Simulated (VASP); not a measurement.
**CrB2: relaxation of cell and atoms with LDA**

The system is CrB2.

```
Cr B
1.0
     2.94704    0.00000    0.00000
    -1.47352    2.55221    0.00000
     0.00000    0.00000    2.85171
Cr B
1 2
Direct
  0.00000 0.00000 0.00000
  0.33333 0.66667 0.50000
  0.66667 0.33333 0.50000
```

| Quantity | Value |
| --- | --- |
| Program | VASP 6.6.1 |
| Task | relaxation of cell and atoms |
| Functional | LDA |
| Potentials or basis | VASP PAW LDA potentials, release 64 (Cr_pv, B) |
| Cutoff | 600 eV |
| k mesh | 18 × 18 × 14 |
| Occupations | fermi-dirac, width 0.15 eV |
| Spin | no spin polarisation |
| Dipole correction | no |
| Further INCAR settings | ALGO = Normal; EDIFF = 1e-07; IBRION = 2; EDIFFG = -0.001; NSW = 80; ISIF = 3 |

```yaml
Relaxed_volume: 7.18 Å³/atom
Relaxed_cell: a = 2.948 Å, b = 2.948 Å, c = 2.863 Å, α = 90.00°, β = 90.00°, γ = 120.00°
Space_group_after_relaxing_to_0.1_Å: P6/mmm (No. 191)
Energy_gained_by_relaxing: 0.2 meV/atom
Ionic_steps: 7
Pressure_after_relaxing: 0.0 GPa
Band_gap_on_the_k_mesh: zero (bands 9 and 10 overlap by 1.97 eV)
```

The path:
```csv
step,energy change (eV),largest force (eV/Å),pressure (GPa),volume (Å³)
1,0.0000,0.0000,1.39,21.45
2,-0.0001,0.0000,-1.48,21.64
3,-0.0005,0.0000,-0.11,21.55
4,-0.0005,0.0000,-0.07,21.55
5,-0.0006,0.0000,-0.02,21.55
6,-0.0006,0.0000,0.05,21.55
7,-0.0006,0.0000,0.02,21.55
```

Final structure:
```cif
data_structure
_symmetry_space_group_name_H-M 'P 1'
_symmetry_Int_Tables_number 1
_cell_length_a 2.9480
_cell_length_b 2.9480
_cell_length_c 2.8635
_cell_angle_alpha 90.000
_cell_angle_beta 90.000
_cell_angle_gamma 120.000
_cell_volume 21.55
loop_
_atom_site_label
_atom_site_type_symbol
_atom_site_fract_x
_atom_site_fract_y
_atom_site_fract_z
_atom_site_occupancy
Cr1 Cr 0.00000 0.00000 0.00000 1
B1 B 0.33333 0.66667 0.50000 1
B2 B 0.66667 0.33333 0.50000 1
```

Levels at points of the mesh, in eV from the Fermi level:
| k point | band 6 | band 7 | band 8 | band 9 | band 10 | band 11 | band 12 | band 13 |
| --- | --- | --- | --- | --- | --- | --- | --- | --- |
| (0.00, 0.00, 0.00) | -4.61 | -3.77 | -2.23 | -0.33 | -0.33 | 2.70 | 2.70 | 4.74 |
| (0.50, 0.00, 0.00) | -4.71 | -4.08 | -4.03 | -0.70 | 0.14 | 0.72 | 3.84 | 5.12 |
| (0.00, 0.00, 0.50) | -2.59 | -2.59 | -1.61 | -1.61 | -1.45 | -1.45 | 0.41 | 5.12 |
| (0.50, 0.00, 0.50) | -6.41 | -5.57 | -4.96 | 0.38 | 0.55 | 2.94 | 3.09 | 3.89 |

Wall time 96 s on 1 thread of Intel(R) Xeon(R) 6975P-C (Granite Rapids), with other jobs on the host, peak memory 0.22 GiB.

Caveat: the run has no spin polarisation. Spin polarisation is off, so any magnetic state and its effect on volume and gap are missing.
